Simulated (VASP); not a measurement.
GaP, 2 atoms in the cell. It takes space group F-43m (No. 216, cubic). Conventional cell: a = 5.372 Å, b = 5.372 Å, c = 5.372 Å, α = 90.00°, β = 90.00°, γ = 90.00°. Ga (site symmetry -43m) has 4 P at 2.33 Å within 3.1 Å. P (site symmetry -43m) has 4 Ga at 2.33 Å within 3.1 Å. 

| Item | Value |
| --- | --- |
| Program | VASP 6.6.1 |
| Task | single point |
| Functional | LDA |
| Potentials or basis | VASP PAW LDA potentials, release 64 (Ga_d, P) |
| Cutoff | 500 eV |
| k mesh | 10 × 10 × 10 |
| Occupations | gaussian, width 0.01 eV |
| Spin | no spin polarisation |
| Dipole correction | no |
| Further INCAR settings | ALGO = Normal; EDIFF = 1e-06; NBANDS = 16 |

Potentials or basis: VASP PAW LDA potentials, release 64 (Ga_d, P).

Command:

```sh
$ cat potpaw_LDA.64/Ga_d/POTCAR potpaw_LDA.64/P/POTCAR > POTCAR
$ mpirun -np 1 vasp_std > vasp.out
```

Hardware: 1 thread of Intel Xeon 8481C, on a shared host.

Question: How long does it take, and how much memory?

Answer: Wall time 13 s on 1 thread of Intel Xeon 8481C, with other jobs on the host, peak memory 0.15 GiB. Counts: scf iterations 12, k points 47.
